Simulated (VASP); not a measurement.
# TiGe (P4/mmm) in VASP: notebook

Runs on TiGe. Level: PBE. Tasks: single point.

All numbers are computed with VASP 6.6.1; they aren't measurements. Logs are shortened: lines on timing, memory, paths and dates and some standing lists are left out, and cuts for length are marked.

### Step 1. The cell of the first run

The structure is tetragonal, space group P4/mmm (No. 123). The conventional cell has a = 2.885 Å, b = 2.885 Å, c = 3.831 Å, α = 90.00°, β = 90.00°, γ = 90.00°. Ti (site symmetry 4/mmm) has 8 Ge at 2.80 Å and 6 Ti at 2.88 to 3.83 Å within 3.9 Å. Within 3.9 Å of Ge (site symmetry 4/mmm) lie 8 Ti at 2.80 Å and 6 Ge at 2.88 to 3.83 Å.

### Step 2. Single point, PBE

Contents of INCAR:

```
  ALGO = Normal
  EDIFF = 1E-6
  ENCUT = 500
  GGA = PE
  GGA_COMPAT = F
  ISIF = 2
  ISMEAR = 0
  LASPH = T
  LCHARG = F
  LREAL = F
  LWAVE = F
  NBANDS = 34
  NELM = 120
  PREC = Accurate
  SIGMA = 0.2
```

Contents of KPOINTS:

```
k-points
0
Gamma
  8 6 4
```

Contents of POSCAR:

```
TiGe
1.0
    0.0000000000      2.8847666352      0.0000000000
    0.0000000000      0.0000000000      3.8311626271
    5.7695332704      0.0000000000      0.0000000000
Ti Ge
2 2
Direct
    0.5000000000      0.5000000000      0.2500000000
    0.5000000000      0.5000000000      0.7500000000
    0.0000000000      0.0000000000      0.0000000000
    0.0000000000      0.0000000000      0.5000000000
```

Potentials or basis: VASP PAW PBE potentials, release 64 (Ti_sv, Ge_d).

On the command line:

```bash
$ cat potpaw_PBE.64/Ti_sv/POTCAR potpaw_PBE.64/Ge_d/POTCAR > POTCAR
$ mpirun -np 1 vasp_std > vasp.out
```

OUTCAR:

```text
EDIFF = 1E-6
   ENCUT = 500
   GGA = PE
   ISIF = 2
   ISMEAR = 0
   LASPH = T
   LREAL = F
   NELM = 120
   PREC = Accurate

 ion  position               nearest neighbor table
   1  0.500  0.500  0.250-   3 2.80   4 2.80   3 2.80   4 2.80   3 2.80   4 2.80   3 2.80   4 2.80
                             2 2.88   2 2.88
   2  0.500  0.500  0.750-   3 2.80   4 2.80   3 2.80   4 2.80   3 2.80   4 2.80   3 2.80   4 2.80
                             1 2.88   1 2.88
   3  0.000  0.000  0.000-   1 2.80   2 2.80   1 2.80   2 2.80   1 2.80   2 2.80   1 2.80   2 2.80
                             4 2.88   4 2.88
   4  0.000  0.000  0.500-   1 2.80   2 2.80   1 2.80   2 2.80   1 2.80   2 2.80   1 2.80   2 2.80
                             3 2.88   3 2.88

  LATTYP: Found a simple orthorhombic cell.
 ALAT       =     2.8847666352
 B/A-ratio  =     1.3280667422
 C/A-ratio  =     2.0000000000

  Lattice vectors:

 A1 = (   0.0000000000,   2.8847666352,   0.0000000000)
 A2 = (   0.0000000000,   0.0000000000,   3.8311626271)
 A3 = (   5.7695332704,   0.0000000000,   0.0000000000)

Analysis of symmetry for initial positions (statically):
=====================================================================
 Subroutine PRICEL returns following result:

  LATTYP: Found a simple tetragonal cell.
 ALAT       =     2.8847666352
 C/A-ratio  =     1.3280667422

  Lattice vectors:

 A1 = (   0.0000000000,  -2.8847666352,   0.0000000000)
 A2 = (   2.8847666352,   0.0000000000,   0.0000000000)
 A3 = (   0.0000000000,   0.0000000000,   3.8311626271)

   2 primitive cells build up your supercell.

 Routine SETGRP: Setting up the symmetry group for a
 simple orthorhombic supercell.

 Subroutine GETGRP returns: Found  8 space group operations
 (whereof  8 operations were pure point group operations)
 out of a pool of  8 trial point group operations.

The static configuration has the point symmetry D_2h.

Analysis of symmetry for dynamics (positions and initial velocities):
=====================================================================
 Subroutine PRICEL returns following result:

  LATTYP: Found a simple tetragonal cell.
 ALAT       =     2.8847666352
 C/A-ratio  =     1.3280667422

  Lattice vectors:

 A1 = (   0.0000000000,  -2.8847666352,   0.0000000000)
 A2 = (   2.8847666352,   0.0000000000,   0.0000000000)
 A3 = (   0.0000000000,   0.0000000000,   3.8311626271)

   2 primitive cells build up your supercell.

 Routine SETGRP: Setting up the symmetry group for a
 simple orthorhombic supercell.

 Subroutine GETGRP returns: Found  8 space group operations
 (whereof  8 operations were pure point group operations)
 out of a pool of  8 trial point group operations.

The dynamic configuration has the point symmetry D_2h.

 Subroutine INISYM returns: Found  8 space group operations
 (whereof  8 operations are pure point group operations),
 and found     2 'primitive' translations

----------------------------------------------------------------------------------------

                                     Primitive cell

  volume of cell :      31.8825

  direct lattice vectors                    reciprocal lattice vectors
     0.000000000 -2.884766635  0.000000000     0.000000000 -0.346648491  0.000000000
     2.884766635  0.000000000  0.000000000     0.346648491  0.000000000  0.000000000
     0.000000000  0.000000000  3.831162627     0.000000000  0.000000000  0.261017372

  length of vectors
     2.884766635  2.884766635  3.831162627     0.346648491  0.346648491  0.261017372

  position of ions in fractional coordinates (direct lattice)
     0.500000000  0.500000000  0.500000000
     0.000000000  0.000000000  0.000000000

  ion indices of the primitive-cell ions
   primitive index   ion index
                 1           1
                 2           3

----------------------------------------------------------------------------------------

 KPOINTS: k-points

Automatic generation of k-mesh.
 Grid dimensions read from file:
 generate k-points for:    8    6    4

 Generating k-lattice:

  Cartesian coordinates                     Fractional coordinates (reciprocal lattice)
     0.000000000  0.043331061  0.000000000     0.125000000  0.000000000  0.000000000
     0.000000000  0.000000000  0.043502895     0.000000000  0.166666667  0.000000000
     0.043331061  0.000000000  0.000000000     0.000000000  0.000000000  0.250000000

  Length of vectors
     0.043331061  0.043502895  0.043331061

  Shift w.r.t. Gamma in fractional coordinates (k-lattice)
     0.000000000  0.000000000  0.000000000

 Subroutine IBZKPT returns following result:
 ===========================================

 Found     60 irreducible k-points:

 Following reciprocal coordinates:
            Coordinates               Weight
  0.000000  0.000000  0.000000      1.000000
  0.125000  0.000000  0.000000      2.000000
  0.250000  0.000000  0.000000      2.000000
  0.375000  0.000000  0.000000      2.000000
  0.500000  0.000000  0.000000      1.000000
  0.000000  0.166667  0.000000      2.000000
[... 16 lines left out ...]
  0.250000  0.000000  0.250000      4.000000
  0.375000  0.000000  0.250000      4.000000
 [... further k-points ...]
   k-points           NKPTS =     60   k-points in BZ     NKDIM =     60   number of bands    NBANDS=     34
   number of dos      NEDOS =    301   number of ions     NIONS =      4
   total plane-waves  NPLWV =  28224
   dimension x,y,z NGX =    24 NGY =   28 NGZ =   42
   dimension x,y,z NGXF=    48 NGYF=   56 NGZF=   84
   ions per type =               2   2
   NGX,Y,Z   is equivalent  to a cutoff of  13.83, 12.15, 12.10 a.u.
   NGXF,Y,Z  is equivalent  to a cutoff of  27.66, 24.30, 24.20 a.u.
 SYSTEM =  unknown system
   PREC   = accura    normal or accurate (medium, high low for compatibility)
   ISTART =      0    job   : 0-new  1-cont  2-samecut
   ICHARG =      2    charge: 1-file 2-atom 10-const
   ISPIN  =      1    spin polarized calculation?
   LNONCOLLINEAR =      F non collinear calculations
   LSORBIT =      F    spin-orbit coupling
   LASPH  =      T    aspherical Exc in radial PAW
   ENCUT  =  500.0 eV  36.75 Ry    6.06 a.u.   5.26  6.99 10.52*2*pi/ulx,y,z
   NELM   =    120;   NELMIN=  2; NELMDL= -5     # of ELM steps
   EDIFF  = 0.1E-05   stopping-criterion for ELM
   LREAL  =      F    real-space projection
   EDIFFG = 0.1E-04   stopping-criterion for IOM
   NSW    =      0    number of steps for IOM
   IBRION =     -1    ionic relax: 0-MD 1-quasi-New 2-CG
   NFREE  =      0    steps in history (QN), initial steepest desc. (CG)
   ISIF   =      2    stress and relaxation
   ISYM   =      2    0-nonsym 1-usesym 2-fastsym
   POTIM  = 0.5000    time-step for ionic-motion
   TEBEG  =    0.0;   TEEND  =   0.0 temperature during run
   PSTRESS=    0.0 pullay stress
   NELECT =      52.0000    total number of electrons
   NUPDOWN=      -1.0000    fix difference up-down
   EMIN   =  10.00;   EMAX   =-10.00  energy-range for DOS
   EFERMI =   0.00;   METHOD = LEGACY
   ISMEAR =     0;   SIGMA  =   0.20  broadening in eV -4-tet -1-fermi 0-gaus
   EFERMI_NEDOS =   21; number of points for ismear=-14 and -15
   IALGO  =     38    algorithm
   IMIX   =      4    mixing-type and parameters
     AMIX     =   0.40;   BMIX     =  1.00
     AMIX_MAG =   1.60;   BMIX_MAG =  1.00
  volume/ion in A,a.u.               =      15.94       107.58
  Fermi-wavevector in a.u.,A,eV,Ry     =   1.529497  2.890330 31.828939  2.339361
  Thomas-Fermi vector in A             =   2.637110
   LORBIT       =      0    0 simple, 1 ext, 2 COOP (PROOUT), +10 PAW based schemes
   GGA     = PE    functional components
   LHFCALC =     F    Hartree Fock is set to
   AEXX    =    0.0000 exact exchange contribution
   IVDW    =     0    specifies the selected vdW correction
   LEPSILON=     F    determine dielectric tensor
   LRPA    =     F    only Hartree local field effects (RPA)
 non-spin polarized calculation
 Gauss-broadening in eV      SIGMA  =   0.20
  energy-cutoff  :      500.00
  volume of cell :       63.76
 maximum number of plane-waves:      1654
 NGX is ok and might be reduce to    24
   NGX = 11   NGY = 13   NGZ = 21

 number of electron      52.0000038 magnetization

 Free energy of the ion-electron system (eV)
  ---------------------------------------------------
  ext. energy  EPLUGINS =         0.00000000
  ---------------------------------------------------
  free energy    TOTEN  =       -26.40802085 eV

  energy without entropy =      -26.36623108  energy(sigma->0) =      -26.38712597

 E-fermi :   9.2942     XC(G=0): -12.0283

 val. band max:        9.2774364887   @ k =   0.1250   0.3333   0.2500
 cond. band min:       9.3803025186   @ k =   0.5000   0.5000   0.5000
 fundamental gap:      0.1028660299
 Fermi energy:         9.2941972833

 k-point     1 :       0.0000    0.0000    0.0000
  band No.  band energies     occupation
      1     -47.8123      2.00000
      2     -47.7659      2.00000
      3     -24.2447      2.00000
      4     -24.1934      2.00000
      5     -24.1475      2.00000
      6     -23.8401      2.00000
[... 26 lines left out ...]
     33      13.9161      0.00000
     34      13.9161      0.00000

 k-point     2 :       0.1250    0.0000    0.0000
  band No.  band energies     occupation
      1     -47.8055      2.00000
      2     -47.7594      2.00000
      3     -24.2359      2.00000
      4     -24.1866      2.00000
      5     -24.1405      2.00000
      6     -23.9006      2.00000
[... 26 lines left out ...]
     33      12.6923      0.00000
     34      14.4582      0.00000

 k-point     3 :       0.2500    0.0000    0.0000
  band No.  band energies     occupation
      1     -47.7891      2.00000
      2     -47.7437      2.00000
      3     -24.2146      2.00000
      4     -24.1704      2.00000
      5     -24.1237      2.00000
      6     -24.0450      2.00000
[... 26 lines left out ...]
     33      12.3999      0.00000
     34      12.8268      0.00000
[... 704 lines left out ...]
 k-point    23 :       0.2500    0.0000    0.2500
  band No.  band energies     occupation
      1     -47.7825      2.00000
      2     -47.7504      2.00000
      3     -24.1636      2.00000
      4     -24.1585      2.00000
      5     -24.1306      2.00000
      6     -24.0381      2.00000
[... 26 lines left out ...]
     33      12.3072      0.00000
     34      12.7728      0.00000

 k-point    24 :       0.3750    0.0000    0.2500
  band No.  band energies     occupation
      1     -47.7662      2.00000
      2     -47.7345      2.00000
      3     -24.1784      2.00000
      4     -24.1473      2.00000
      5     -24.1417      2.00000
      6     -24.1348      2.00000
[... 26 lines left out ...]
     33      12.0982      0.00000
     34      13.5128      0.00000

 [... further k-points ...]

------------------------ aborting loop because EDIFF is reached ----------------------------------------

  FORCE on cell =-STRESS in cart. coord.  units (eV):
  Direction    XX          YY          ZZ          XY          YZ          ZX
  --------------------------------------------------------------------------------------
  -------------------------------------------------------------------------------------
  Total       -0.2164499     -0.2178009     -0.0172494      0.0000000     -0.0000000      0.0000000
  in kB       -5.4385858     -5.4725327     -0.4334130      0.0000000     -0.0000000      0.0000000
  external PRESSURE =      -3.7815105 kB  Pullay stress =       0.0000000 kB

 VOLUME and BASIS-vectors are now :
 -----------------------------------------------------------------------------
  energy-cutoff  :      500.00
  volume of cell :       63.76
      direct lattice vectors                 reciprocal lattice vectors
     0.000000000  2.884766635  0.000000000     0.000000000  0.346648491  0.000000000
     0.000000000  0.000000000  3.831162627     0.000000000  0.000000000  0.261017372
     5.769533270  0.000000000  0.000000000     0.173324245  0.000000000  0.000000000

 POSITION                                       TOTAL-FORCE (eV/Angst)
 -----------------------------------------------------------------------------------
      1.44238      1.44238      1.91558        -0.000000      0.000000      0.000000
      4.32715      1.44238      1.91558        -0.000000      0.000000      0.000000
      0.00000      0.00000      0.00000        -0.000000      0.000000      0.000000
      2.88477      0.00000      0.00000         0.000000      0.000000      0.000000
 -----------------------------------------------------------------------------------
    total drift:                               -0.000000      0.000000     -0.000000

  FREE ENERGIE OF THE ION-ELECTRON SYSTEM (eV)
  ---------------------------------------------------
  free  energy   TOTEN  =       -26.4080208488 eV

  energy  without entropy=      -26.3662310825  energy(sigma->0) =      -26.38712597
```

Run time: 1.8 min. Hardware: 1 thread of Intel Xeon 8481C, shared host; peak memory 0.24 GiB.

What came out:

* Free energy: -26.4080 eV
* Pressure: -0.4 GPa
* Band gap on the k mesh: zero (bands 26 and 27 overlap by 0.90 eV)

Stress tensor (GPa, compression positive):
```
-0.54  0.00  0.00
 0.00 -0.55  0.00
 0.00  0.00 -0.04
```

### Step 3. Single point, PBE, collinear spin

Contents of INCAR:

```
SYSTEM = TiGe
PREC = Accurate ; ENCUT = 500
EDIFF = 1E-6 ; ISMEAR = 0
SIGMA = 0.1 ; LREAL = .False.
LASPH = .True. ; NELM = 200
ALGO = Normal ; ISIF = 2
LWAVE = .False. ; LCHARG = .True.
ISPIN = 2 ; MAGMOM = 1 0
LORBIT = 11 ; LMAXMIX = 4
GGA = PE ; LELF = .True.
LVHAR = .True. ; NBANDS = 24
GGA_COMPAT = .False.
```

Contents of KPOINTS:

```
Automatic mesh
0
Gamma
  6 6 4
  0 0 0
```

Contents of POSCAR:

```
TiGe
1.0
    2.8972978812      0.0000000000      0.0000000000
    0.0000000000      2.8972978812      0.0000000000
    0.0000000000      0.0000000000      3.8203483008
Ti Ge
1 1
Direct
    0.5000000000      0.5000000000      0.5000000000
    0.0000000000      0.0000000000      0.0000000000
```

Potentials or basis: VASP PAW PBE potentials, release 64 (Ti_sv, Ge_d).

On the command line:

```bash
$ cat potpaw_PBE.64/Ti_sv/POTCAR potpaw_PBE.64/Ge_d/POTCAR > POTCAR
$ mpirun -np 1 vasp_std > vasp.out
```

It used 29 s of CPU time on 1 thread of Intel(R) Xeon(R) Processor (Emerald Rapids), on a shared host.

Results (log left out):

| Item | Value |
| --- | --- |
| Free energy | -13.1702 eV |
| Pressure | -0.1 GPa |
| Band gap on the k mesh | zero (filled and empty bands overlap) |
| Net moment | 0.00 μB per cell |
| Valence electrons inside the program's atomic spheres | Ti 10.27; Ge 12.41 |

Stress tensor (GPa, compression positive):
```
-0.03  0.00  0.00
 0.00 -0.03  0.00
 0.00  0.00 -0.27
```

Levels at points of the mesh, in eV from the Fermi level:
Spin up:
| k point | band 9 | band 10 | band 11 | band 12 | band 13 | band 14 | band 15 | band 16 | band 17 | band 18 |
| --- | --- | --- | --- | --- | --- | --- | --- | --- | --- | --- |
| (0.00, 0.00, 0.00) | -24.52 | -12.17 | -2.03 | -1.48 | -1.22 | 1.68 | 1.68 | 2.67 | 4.61 | 4.61 |
| (0.50, 0.00, 0.00) | -24.48 | -8.74 | -6.28 | -2.59 | -0.69 | 0.89 | 1.94 | 3.56 | 5.07 | 6.27 |
| (0.50, 0.50, 0.00) | -24.47 | -6.61 | -2.98 | -2.98 | -0.80 | -0.28 | -0.28 | 1.52 | 3.19 | 3.52 |
| (0.00, 0.00, 0.50) | -24.52 | -10.96 | -6.42 | -1.03 | 0.62 | 0.62 | 0.62 | 2.68 | 7.47 | 7.47 |
| (0.50, 0.00, 0.50) | -24.47 | -8.74 | -4.76 | -2.93 | -1.47 | 1.28 | 1.45 | 1.65 | 2.53 | 5.18 |
| (0.50, 0.50, 0.50) | -24.46 | -4.73 | -4.17 | -4.17 | -3.70 | 1.85 | 2.95 | 3.52 | 3.97 | 3.97 |
Spin down:
| k point | band 11 | band 12 | band 13 | band 14 | band 15 | band 16 |
| --- | --- | --- | --- | --- | --- | --- |
| (0.00, 0.00, 0.00) | -2.03 | -1.48 | -1.22 | 1.68 | 1.68 | 2.67 |
| (0.50, 0.00, 0.00) | -6.28 | -2.59 | -0.69 | 0.89 | 1.94 | 3.56 |
| (0.50, 0.50, 0.00) | -2.98 | -2.98 | -0.80 | -0.28 | -0.28 | 1.52 |
| (0.00, 0.00, 0.50) | -6.42 | -1.03 | 0.62 | 0.62 | 0.62 | 2.68 |
| (0.50, 0.00, 0.50) | -4.76 | -2.93 | -1.47 | 1.28 | 1.45 | 1.65 |
| (0.50, 0.50, 0.50) | -4.17 | -4.17 | -3.70 | 1.85 | 2.95 | 3.52 |

Caveat: the k points lie up to 0.41 Å⁻¹ apart, too coarse for converged energies and pressures of a metal.

The gap in the log of VASP goes by the Fermi energy; the results here count the filled bands.